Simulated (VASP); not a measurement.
Runs of VASP 6.6.1 on BaHfO3. The structure is that of space group Pm-3m (No. 221), or close to it. The cells are those of the table. 

```tsv
level	cell	cutoff (eV)	gap on the mesh (eV)	pressure (GPa)
r2SCAN	a = 4.218 Å, 5 atoms	660	4.05	-5.7
PBE	a = 4.248 Å, 5 atoms	600	3.47	-5.0
r2SCAN	a = 4.259 Å, 5 atoms	660	3.98	-9.7
r2SCAN	a = 4.177 Å, 5 atoms	660	4.11	(b)
PBE	a = 4.120 Å, 5 atoms	600	3.65	10.4
PBE	a = 4.206 Å, 5 atoms	600	(a)	(c)
```

Alike in all rows: task single point; potentials or basis VASP PAW PBE potentials, release 64 (Ba_sv, Hf_pv, O); no spin polarisation; k mesh 6 × 6 × 6; smearing gaussian 0.01 eV.

Question: Estimate the missing entries.

Answer: (a) 3.54; (b) -0.9; (c) -0.7.

Caveats: spin-orbit coupling is left out, which moves the levels of the heavy elements; the cell stands under tension (at least some runs); the PAW data sets were made with another functional, which shifts forces and pressure a little (at least some runs); the cell stands under pressure (at least some runs).

A k mesh can miss the band edges, and the runs leave out spin-orbit coupling on Ba, Hf.

Wall times with 5 atoms in the input: PBE single point (3 runs), 41 to 61 s each; r2SCAN single point (3 runs), 2.3 to 3 min each. They ran on one MPI rank of Intel Xeon 8481C. Launch command: `mpirun -np 1 vasp_std > vasp.out`. Each time covers all that its run computed. The hosts were shared with other jobs, which can slow a run.
